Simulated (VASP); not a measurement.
Write the native input for VASP 6.6.1 that does the following.

- Task: single point
- Functional: PBE
- Potentials or basis: VASP PAW PBE potentials, release 64 (B, Te)
- Cutoff: 500 eV
- k mesh: 6 × 6 × 4
- Occupations: gaussian, width 0.1 eV
- Spin: no spin polarisation
- Dipole correction: no
- Further INCAR settings: ALGO = Normal; EDIFF = 1e-06; NBANDS = 13

The structure of B2Te lies in POSCAR:

```
B2Te
1.0
    3.4380098677      0.0000000000      0.0000000000
   -1.7190049339      2.9774038839      0.0000000000
    0.0000000000      0.0000000000      4.4947054711
B Te
2 1
Direct
    0.6666666667      0.3333333333      0.6821954963
    0.6666666667      0.3333333333      0.3178045037
    0.0000000000      0.0000000000      0.0000000000
```

The cell was generated, and may not be a known phase.

The input as run:

INCAR

```
  ALGO = Normal
  EDIFF = 1E-6
  ENCUT = 500
  GGA = PE
  GGA_COMPAT = F
  ISIF = 2
  ISMEAR = 0
  LASPH = T
  LCHARG = F
  LREAL = F
  LWAVE = F
  NBANDS = 13
  NELM = 120
  PREC = Accurate
  SIGMA = 0.1
```

KPOINTS

```
k-points
0
Gamma
  6 6 4
```

Potentials or basis: VASP PAW PBE potentials, release 64 (B, Te).

Run with:

```bash
$ cat potpaw_PBE.64/B/POTCAR potpaw_PBE.64/Te/POTCAR > POTCAR
$ mpirun -np 1 vasp_std > vasp.out
```

It gave:

- Pressure: 0.0 GPa
- Largest force: 0.007 eV/Å
- Band gap on the k mesh: zero (bands 6 and 7 overlap by 2.83 eV)

Caveat: spin-orbit coupling is left out, which moves the levels of the heavy elements.

Wall time 8.6 s on 1 thread of Intel Xeon 8481C, on a shared host, peak memory 0.17 GiB.
